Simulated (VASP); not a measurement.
Set up this calculation in VASP 6.6.1, as the native input.

| Item | Value |
| --- | --- |
| Task | single point |
| Functional | r2SCAN |
| Potentials or basis | VASP PAW PBE potentials, release 64 (Re, Cl) |
| Cutoff | 660 eV |
| k mesh | 11 × 11 × 11 |
| Occupations | fermi-dirac, width 0.1 eV |
| Spin | no spin polarisation |
| Dipole correction | no |
| Further INCAR settings | ALGO = Normal; EDIFF = 1e-06; NBANDS = 14 |

Crystal: ReCl.

```
CELL_PARAMETERS angstrom
0.00000 2.69646 2.69646
2.69646 0.00000 2.69646
2.69646 2.69646 0.00000
ATOMIC_POSITIONS crystal
Re 0.00000 0.00000 0.00000
Cl 0.50000 0.50000 0.50000
```

These files were run (other wordings do the same):

POSCAR

```
ReCl
1.0
    0.0000000000      2.6964634900      2.6964634900
    2.6964634900      0.0000000000      2.6964634900
    2.6964634900      2.6964634900      0.0000000000
Re Cl
1 1
Direct
    0.0000000000      0.0000000000      0.0000000000
    0.5000000000      0.5000000000      0.5000000000
```

INCAR.step1

```
SYSTEM = ReCl
PREC     = Accurate       ! precision mode
ENCUT    = 660            ! plane-wave cutoff, eV
ISMEAR   = -1             ! smearing method
SIGMA    = 0.1            ! smearing width, eV
LREAL    = .False.        ! projectors in reciprocal space
LASPH    = .True.         ! aspherical terms in the spheres
NELM     = 120            ! most SCF steps
NBANDS   = 14             ! bands
GGA      = PE             ! functional
ALGO     = Normal         ! electronic algorithm
EDIFF    = 1E-5           ! SCF threshold, eV
LWAVE    = .True.         ! write WAVECAR
LCHARG   = .False.        ! write CHGCAR
GGA_COMPAT= .False.
```

INCAR.step2

```
SYSTEM = ReCl
PREC     = Accurate       ! precision mode
ENCUT    = 660            ! plane-wave cutoff, eV
EDIFF    = 1E-6           ! SCF threshold, eV
ISMEAR   = -1             ! smearing method
SIGMA    = 0.1            ! smearing width, eV
LREAL    = .False.        ! projectors in reciprocal space
LASPH    = .True.         ! aspherical terms in the spheres
NELM     = 120            ! most SCF steps
ALGO     = Normal         ! electronic algorithm
ISIF     = 2              ! what is computed and relaxed
LWAVE    = .False.        ! write WAVECAR
LCHARG   = .False.        ! write CHGCAR
METAGGA  = R2SCAN         ! meta-GGA
LMIXTAU  = .True.       
NBANDS   = 14             ! bands
ISTART   = 1            
GGA_COMPAT= .False.
```

KPOINTS

```
regular mesh
0
Gamma
  11 11 11
  0 0 0
```

Potentials or basis: VASP PAW PBE potentials, release 64 (Re, Cl).

Run with:

```sh
$ cat potpaw_PBE.64/Re/POTCAR potpaw_PBE.64/Cl/POTCAR > POTCAR
$ cp INCAR.step1 INCAR
$ mpirun -np 1 vasp_std > vasp.out
$ cp INCAR.step2 INCAR
$ mpirun -np 1 vasp_std > vasp.out
```

Results of the run:

```
Pressure               : -15.6 GPa
Band gap on the k mesh : zero (bands 7 and 8 overlap by 1.64 eV)
```

Caveat: the cell stands under tension; the PAW data sets were made with another functional, which shifts forces and pressure a little; spin-orbit coupling is left out, which moves the levels of the heavy elements.

Run time: 2.8 min on 1 thread of Intel Xeon 8481C (shared host), peak memory 0.22 GiB.
